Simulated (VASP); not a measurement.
# AlAs (zincblende type) (F-43m) in VASP: further runs

Runs on AlAs (zincblende type). Level: PBE. Tasks: relaxation of cell and atoms.

Program: VASP 6.6.1. These are calculated values, not measurements. Logs are shortened: lines on timing, memory, paths and dates and some standing lists are left out, and cuts for length are marked.

## Step 1: The cell of the first run

The structure is cubic, space group F-43m (No. 216). The conventional cell has a = 5.636 Å, b = 5.636 Å, c = 5.636 Å, α = 90.00°, β = 90.00°, γ = 90.00°. Al (site symmetry -43m) has 4 As at 2.44 Å within 3.2 Å. As (site symmetry -43m) has 4 Al at 2.44 Å within 3.2 Å.

## Step 2: Relaxation of cell and atoms, PBE, target pressure -0.09 GPa, at which the enthalpy is minimised

INCAR reads:

```
  PREC = Accurate
  ENCUT = 500
  EDIFF = 1E-7
  ISMEAR = -1
  SIGMA = 0.05
  LREAL = False
  LASPH = True
  NELM = 120
  ALGO = Normal
  ISIF = 3
  LWAVE = False
  LCHARG = False
  GGA = PE
  IBRION = 2
  NSW = 60
  EDIFFG = -0.005
  PSTRESS = -0.8999999999999999
  GGA_COMPAT = False
  NELMIN = 4
```

KPOINTS reads:

```
Automatic mesh
0
Gamma
  12 12 12
```

POSCAR reads:

```
AlAs
1.0
    0.0000000000      2.8180774538      2.8180774538
    2.8180774538      0.0000000000      2.8180774538
    2.8180774538      2.8180774538      0.0000000000
Al As
1 1
Direct
    0.0000000000      0.0000000000      0.0000000000
    0.2500000000      0.2500000000      0.2500000000
```

Potentials or basis: VASP PAW PBE potentials, release 64 (Al, As).

Started as:

```sh
$ cat potpaw_PBE.64/Al/POTCAR potpaw_PBE.64/As/POTCAR > POTCAR
$ mpirun -np 1 vasp_std > vasp.out
```

OUTCAR:

```text
PREC = Accurate
   ENCUT = 500
   EDIFF = 1E-7
   ISMEAR = -1
   LREAL = False
   LASPH = True
   NELM = 120
   ISIF = 3
   GGA = PE
   IBRION = 2
   NSW = 60
   EDIFFG = -0.005
   PSTRESS = -0.8999999999999999
   NELMIN = 4

 ion  position               nearest neighbor table
   1  0.000  0.000  0.000-   2 2.44   2 2.44   2 2.44   2 2.44
   2  0.250  0.250  0.250-   1 2.44   1 2.44   1 2.44   1 2.44

  LATTYP: Found a face centered cubic cell.
 ALAT       =     5.6361549076

  Lattice vectors:

 A1 = (   0.0000000000,   2.8180774538,   2.8180774538)
 A2 = (   2.8180774538,   0.0000000000,   2.8180774538)
 A3 = (   2.8180774538,   2.8180774538,   0.0000000000)

Analysis of symmetry for initial positions (statically):
=====================================================================
 Subroutine PRICEL returns:
 Original cell was already a primitive cell.

 Routine SETGRP: Setting up the symmetry group for a
 face centered cubic supercell.

 Subroutine GETGRP returns: Found 24 space group operations
 (whereof 24 operations were pure point group operations)
 out of a pool of 48 trial point group operations.

The static configuration has the point symmetry T_d .

Analysis of symmetry for dynamics (positions and initial velocities):
=====================================================================
 Subroutine PRICEL returns:
 Original cell was already a primitive cell.

 Routine SETGRP: Setting up the symmetry group for a
 face centered cubic supercell.

 Subroutine GETGRP returns: Found 24 space group operations
 (whereof 24 operations were pure point group operations)
 out of a pool of 48 trial point group operations.

The dynamic configuration has the point symmetry T_d .

 Subroutine INISYM returns: Found 24 space group operations
 (whereof 24 operations are pure point group operations),
 and found     1 'primitive' translations

----------------------------------------------------------------------------------------

                                     Primitive cell

  volume of cell :      44.7599

  direct lattice vectors                    reciprocal lattice vectors
     0.000000000  2.818077454  2.818077454    -0.177425925  0.177425925  0.177425925
     2.818077454  0.000000000  2.818077454     0.177425925 -0.177425925  0.177425925
     2.818077454  2.818077454  0.000000000     0.177425925  0.177425925 -0.177425925

  length of vectors
     3.985363355  3.985363355  3.985363355     0.307310717  0.307310717  0.307310717

  position of ions in fractional coordinates (direct lattice)
     0.000000000  0.000000000  0.000000000
     0.250000000  0.250000000  0.250000000

  ion indices of the primitive-cell ions
   primitive index   ion index
                 1           1
                 2           2

----------------------------------------------------------------------------------------

 KPOINTS: Automatic mesh

Automatic generation of k-mesh.
 Grid dimensions read from file:
 generate k-points for:   12   12   12

 Generating k-lattice:

  Cartesian coordinates                     Fractional coordinates (reciprocal lattice)
    -0.014785494  0.014785494  0.014785494     0.083333333  0.000000000  0.000000000
     0.014785494 -0.014785494  0.014785494     0.000000000  0.083333333  0.000000000
     0.014785494  0.014785494 -0.014785494     0.000000000  0.000000000  0.083333333

  Length of vectors
     0.025609226  0.025609226  0.025609226

  Shift w.r.t. Gamma in fractional coordinates (k-lattice)
     0.000000000  0.000000000  0.000000000

 Subroutine IBZKPT returns following result:
 ===========================================

 Found     72 irreducible k-points:

 Following reciprocal coordinates:
            Coordinates               Weight
  0.000000  0.000000  0.000000      1.000000
  0.083333  0.000000  0.000000      8.000000
  0.166667  0.000000  0.000000      8.000000
  0.250000  0.000000  0.000000      8.000000
  0.333333  0.000000  0.000000      8.000000
  0.416667  0.000000  0.000000      8.000000
[... 16 lines left out ...]
  0.500000  0.166667  0.000000     24.000000
 -0.416667  0.166667  0.000000     24.000000
 [... further k-points ...]
   k-points           NKPTS =     72   k-points in BZ     NKDIM =     72   number of bands    NBANDS=      8
   number of dos      NEDOS =    301   number of ions     NIONS =      2
   total plane-waves  NPLWV =  27000
   dimension x,y,z NGX =    30 NGY =   30 NGZ =   30
   dimension x,y,z NGXF=    60 NGYF=   60 NGZF=   60
   ions per type =               1   1
   NGX,Y,Z   is equivalent  to a cutoff of  12.51, 12.51, 12.51 a.u.
   NGXF,Y,Z  is equivalent  to a cutoff of  25.03, 25.03, 25.03 a.u.
 SYSTEM =  unknown system
   PREC   = accura    normal or accurate (medium, high low for compatibility)
   ISTART =      0    job   : 0-new  1-cont  2-samecut
   ICHARG =      2    charge: 1-file 2-atom 10-const
   ISPIN  =      1    spin polarized calculation?
   LNONCOLLINEAR =      F non collinear calculations
   LSORBIT =      F    spin-orbit coupling
   LASPH  =      T    aspherical Exc in radial PAW
   ENCUT  =  500.0 eV  36.75 Ry    6.06 a.u.   7.27  7.27  7.27*2*pi/ulx,y,z
   NELM   =    120;   NELMIN=  4; NELMDL= -5     # of ELM steps
   EDIFF  = 0.1E-06   stopping-criterion for ELM
   LREAL  =      F    real-space projection
   EDIFFG = -.5E-02   stopping-criterion for IOM
   NSW    =     60    number of steps for IOM
   IBRION =      2    ionic relax: 0-MD 1-quasi-New 2-CG
   NFREE  =      1    steps in history (QN), initial steepest desc. (CG)
   ISIF   =      3    stress and relaxation
   ISYM   =      2    0-nonsym 1-usesym 2-fastsym
   POTIM  = 0.5000    time-step for ionic-motion
   TEBEG  =    0.0;   TEEND  =   0.0 temperature during run
   PSTRESS=   -0.9 pullay stress
   NELECT =       8.0000    total number of electrons
   NUPDOWN=      -1.0000    fix difference up-down
   EMIN   =  10.00;   EMAX   =-10.00  energy-range for DOS
   EFERMI =   0.00;   METHOD = LEGACY
   ISMEAR =    -1;   SIGMA  =   0.05  broadening in eV -4-tet -1-fermi 0-gaus
   EFERMI_NEDOS =   21; number of points for ismear=-14 and -15
   IALGO  =     38    algorithm
   IMIX   =      4    mixing-type and parameters
     AMIX     =   0.40;   BMIX     =  1.00
     AMIX_MAG =   1.60;   BMIX_MAG =  1.00
  volume/ion in A,a.u.               =      22.38       151.03
  Fermi-wavevector in a.u.,A,eV,Ry     =   0.922165  1.742639 11.570232  0.850388
  Thomas-Fermi vector in A             =   2.047662
   LORBIT       =      0    0 simple, 1 ext, 2 COOP (PROOUT), +10 PAW based schemes
   GGA     = PE    functional components
   LHFCALC =     F    Hartree Fock is set to
   AEXX    =    0.0000 exact exchange contribution
   IVDW    =     0    specifies the selected vdW correction
   LEPSILON=     F    determine dielectric tensor
   LRPA    =     F    only Hartree local field effects (RPA)
 conjugate gradient relaxation of ions
 non-spin polarized calculation
  energy-cutoff  :      500.00
  volume of cell :       44.76
 maximum number of plane-waves:      1158
 NGX is ok and might be reduce to    30
   NGX = 15   NGY = 15   NGZ = 15

--------------------------------------- Ionic step        1  -------------------------------------------

 number of electron       8.0000001 magnetization

 Free energy of the ion-electron system (eV)
  ---------------------------------------------------
  ext. energy  EPLUGINS =         0.00000000
  ---------------------------------------------------
  free energy    TOTEN  =        -9.36283166 eV

  energy without entropy =       -9.36283165  energy(sigma->0) =       -9.36283166

 E-fermi :   4.7347     XC(G=0):  -9.0932

 val. band max:        4.0005009149   @ k =   0.0000   0.0000   0.0000
 cond. band min:       5.4125822225   @ k =   0.5000   0.5000   0.0000
 fundamental gap:      1.4120813076
 Fermi energy:         4.7346659483

 k-point     1 :       0.0000    0.0000    0.0000
  band No.  band energies     occupation
      1      -7.9384      2.00000
      2       4.0005      2.00000
      3       4.0005      2.00000
      4       4.0005      2.00000
      5       6.1666      0.00000
      6       8.3108      0.00000
      7       8.3108      0.00000
      8       8.3108      0.00000

 k-point     2 :       0.0833    0.0000    0.0000
  band No.  band energies     occupation
      1      -7.8686      2.00000
      2       3.2229      2.00000
      3       3.9230      2.00000
      4       3.9230      2.00000
      5       6.6797      0.00000
      6       8.4358      0.00000
      7       8.4502      0.00000
      8       8.4502      0.00000
[... 309 lines left out ...]
  FREE ENERGIE OF THE ION-ELECTRON SYSTEM (eV)
  ---------------------------------------------------
  free  energy   TOTEN  =        -9.3823555421 eV

  energy  without entropy=       -9.3823555393  energy(sigma->0) =       -9.38235554

  enthalpy is  TOTEN    =        -9.4095445770 eV   P V=       -0.0271890348

--------------------------------------- Ionic step        3  -------------------------------------------

 number of electron       7.9999999 magnetization

 Free energy of the ion-electron system (eV)
  ---------------------------------------------------
  ext. energy  EPLUGINS =         0.00000000
  ---------------------------------------------------
  free energy    TOTEN  =        -9.38953940 eV

  energy without entropy =       -9.38953940  energy(sigma->0) =       -9.38953940

 E-fermi :   4.3399     XC(G=0):  -8.8902

 val. band max:        3.5614633597   @ k =   0.0000   0.0000   0.0000
 cond. band min:       5.0629326472   @ k =   0.5000   0.5000   0.0000
 fundamental gap:      1.5014692875
 Fermi energy:         4.3398774769

 k-point     1 :       0.0000    0.0000    0.0000
  band No.  band energies     occupation
      1      -8.0887      2.00000
      2       3.5615      2.00000
      3       3.5615      2.00000
      4       3.5615      2.00000
      5       5.3147      0.00000
      6       7.7827      0.00000
      7       7.7827      0.00000
      8       7.7827      0.00000

 k-point     2 :       0.0833    0.0000    0.0000
  band No.  band energies     occupation
      1      -8.0236      2.00000
      2       2.7695      2.00000
      3       3.4880      2.00000
      4       3.4880      2.00000
      5       5.8717      0.00000
      6       7.8829      0.00000
      7       7.9149      0.00000
      8       7.9149      0.00000
[... 264 lines left out ...]
 POSITION                                       TOTAL-FORCE (eV/Angst)
 -----------------------------------------------------------------------------------
      0.00000      0.00000      0.00000        -0.000000     -0.000000     -0.000000
      1.43380      1.43380      1.43380         0.000000      0.000000      0.000000
 -----------------------------------------------------------------------------------
    total drift:                               -0.000000     -0.000000      0.000000

  FREE ENERGIE OF THE ION-ELECTRON SYSTEM (eV)
  ---------------------------------------------------
  free  energy   TOTEN  =        -9.3895394038 eV

  energy  without entropy=       -9.3895394001  energy(sigma->0) =       -9.38953940

  enthalpy is  TOTEN    =        -9.4160316661 eV   P V=       -0.0264922623

 reached required accuracy - stopping structural energy minimisation
```

Run time: 1.7 min. Hardware: 1 thread of Intel Xeon 8259CL, shared host; peak memory 0.19 GiB.

What came out:

```yaml
Free_energy: -9.3895 eV
Relaxed_volume: 23.58 Å³/atom
Relaxed_cell: a = 4.055 Å, b = 4.055 Å, c = 4.055 Å, α = 60.00°, β = 60.00°, γ = 60.00°
Space_group_after_relaxing_to_0.05_Å: F-43m (No. 216)
Energy_change_on_relaxing_the_enthalpy_is_what_falls: -13.4 meV/atom
Ionic_steps: 3
Pressure_after_relaxing: -0.1 GPa
Band_gap_on_the_k_mesh: 1.50 eV, indirect (least direct gap 1.75 eV)
```

The path:
| step | energy change (eV) | largest force (eV/Å) | pressure (GPa) | volume (Å³) |
| --- | --- | --- | --- | --- |
| 1 | 0.0000 | 0.0000 | 3.83 | 44.76 |
| 2 | -0.0195 | 0.0000 | -1.73 | 48.40 |
| 3 | -0.0267 | 0.0000 | -0.08 | 47.16 |

Final structure:
```cif
data_structure
_symmetry_space_group_name_H-M 'P 1'
_symmetry_Int_Tables_number 1
_cell_length_a 4.0554
_cell_length_b 4.0554
_cell_length_c 4.0554
_cell_angle_alpha 60.000
_cell_angle_beta 60.000
_cell_angle_gamma 60.000
_cell_volume 47.16
loop_
_atom_site_label
_atom_site_type_symbol
_atom_site_fract_x
_atom_site_fract_y
_atom_site_fract_z
_atom_site_occupancy
Al1 Al 0.00000 0.00000 0.00000 1
As1 As 0.25000 0.25000 0.25000 1
```

Levels at points of the mesh, in eV from the valence-band top:
| k point | band 2 | band 3 | band 4 | band 5 | band 6 | band 7 |
| --- | --- | --- | --- | --- | --- | --- |
| (0.00, 0.00, 0.00) | 0.00 | 0.00 | 0.00 | 1.75 | 4.22 | 4.22 |
| (0.50, 0.00, 0.00) | -5.40 | -0.80 | -0.80 | 2.00 | 4.65 | 4.65 |
| (0.50, 0.50, 0.00) | -5.30 | -2.09 | -2.09 | 1.50 | 2.29 | 10.03 |

Caveat: the cell is relaxed towards a set pressure, so the enthalpy falls and the energy may rise. A k mesh can miss the band edges.

## Step 3: Relaxation of cell and atoms, PBE, target pressure -0.09 GPa, at which the enthalpy is minimised

This run uses another cell than the first one, of 23.52 Å³/atom, 1.051 times its volume.

INCAR reads:

```
ALGO = Normal ; EDIFF = 1E-7
EDIFFG = -0.005 ; ENCUT = 500
GGA = PE ; GGA_COMPAT = F
IBRION = 2 ; ISIF = 3
ISMEAR = -1 ; LASPH = T
LCHARG = F ; LREAL = F
LWAVE = F ; NELM = 120
NELMIN = 4 ; NSW = 32
PREC = Accurate ; PSTRESS = -0.8999999999999999
SIGMA = 0.05
```

KPOINTS reads:

```
k-points
0
Gamma
  12 12 12
```

POSCAR reads:

```
AlAs
1.0
    0.0000000000      2.8653174750      2.8653174750
    2.8653174750      0.0000000000      2.8653174750
    2.8653174750      2.8653174750      0.0000000000
Al As
1 1
Direct
    0.0000000000      0.0000000000      0.0000000000
    0.2500000000      0.2500000000      0.2500000000
```

Potentials or basis: VASP PAW PBE potentials, release 64 (Al, As).

Started as:

```sh
$ cat potpaw_PBE.64/Al/POTCAR potpaw_PBE.64/As/POTCAR > POTCAR
$ mpirun -np 1 vasp_std > vasp.out
```

It took 80 s on 1 thread of Intel Xeon 8259CL, shared host; peak memory 0.19 GiB.

Results (log left out):

| Quantity | Value |
| --- | --- |
| Free energy | -9.3897 eV |
| Relaxed volume | 23.58 Å³/atom |
| Relaxed cell | a = 4.055 Å, b = 4.055 Å, c = 4.055 Å, α = 60.00°, β = 60.00°, γ = 60.00° |
| Space group after relaxing (to 0.05 Å) | F-43m (No. 216) |
| Energy change on relaxing (the enthalpy is what falls) | +0.0 meV/atom |
| Ionic steps | 3 |
| Pressure after relaxing | -0.1 GPa |
| Band gap on the k mesh | 1.50 eV, indirect (least direct gap 1.75 eV) |

Final structure:
```
Al As
1.0
     0.00000    2.86766    2.86766
     2.86766    0.00000    2.86766
     2.86766    2.86766    0.00000
Al As
1 1
Direct
  0.00000 0.00000 0.00000
  0.25000 0.25000 0.25000
```

Levels at points of the mesh, in eV from the valence-band top:
```csv
k point,band 1,band 2,band 3,band 4,band 5,band 6,band 7,band 8
"(0.00, 0.00, 0.00)",-11.65,0.00,0.00,0.00,1.75,4.22,4.22,4.22
"(0.50, 0.00, 0.00)",-10.32,-5.40,-0.80,-0.80,2.00,4.65,4.65,7.67
"(0.50, 0.50, 0.00)",-9.80,-5.30,-2.09,-2.09,1.50,2.29,10.03,10.03
```

Caveat: the cell is relaxed towards a set pressure, so the enthalpy falls and the energy may rise. A k mesh can miss the band edges.
